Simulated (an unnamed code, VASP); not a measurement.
## Ca2Se3 in VASP and in the unnamed code

```
Ca Se
1.0
     2.25471    1.30176    7.92376
    -2.25471    1.30176    7.92376
     0.00000   -2.60352    7.92376
Ca Se
2 3
Direct
  0.40127 0.40127 0.40127
  0.59873 0.59873 0.59873
  0.00000 0.00000 0.00000
  0.21379 0.21379 0.21379
  0.78621 0.78621 0.78621
```

Alike in both runs: functional PBE; k mesh 12 × 12 × 12; occupations gaussian, width 0.1 eV; no spin polarisation.

The unnamed code relaxed the structure, and its values are those at the end. VASP's run is a single point on that final structure, the one shown.

|  | VASP | unnamed code |
| --- | --- | --- |
| version | VASP 6.6.1 | unnamed code |
| potentials or method | VASP PAW PBE potentials, release 64 (Ca_sv, Se) | scalar-relativistic, plane waves, PAW |
| plane-wave cutoff (eV) | 520 | 420 |
| valence electrons in the cell | 38 | 68 |

The unnamed code gave:

```
gap on the k mesh at the Fermi level (eV) : none
pressure (GPa)                            : 0.0
rms of the force components (eV/Å)        : 0.000
```

Problem. Estimate VASP's values.

Solution. gap on the k mesh at the Fermi level (eV): none; pressure (GPa): 0.1; rms of the force components (eV/Å): 0.005.

A gap of «none» marks a metal or a gap that the smearing closes. The functional is the same, so the differences come from potentials, cutoffs and numerics. VASP's potentials hold 38 valence electrons a cell and the unnamed code's 68, so a difference there can come from the potentials and not from the codes.

Cost of the runs:

|  | VASP | unnamed code |
| --- | --- | --- |
| wall time | not given | 9.8 min |
| run on | 1 core | 1 thread |
| processor | Intel Xeon 8259CL | Arm Neoverse V2 |
| launch command | `mpirun -np 1 vasp_std > vasp.out` | `dft run input.yaml --threads 1 --pin off --max-ram 2560MiB --backend cpu --events-out ev --progress --plain --runs-dir out` |

Each time is that of a single run on a host shared with other jobs, which can slow it. The unnamed code's time covers its whole relaxation, of 9 steps. The unnamed code was a development build. These times show the scale of the cost.
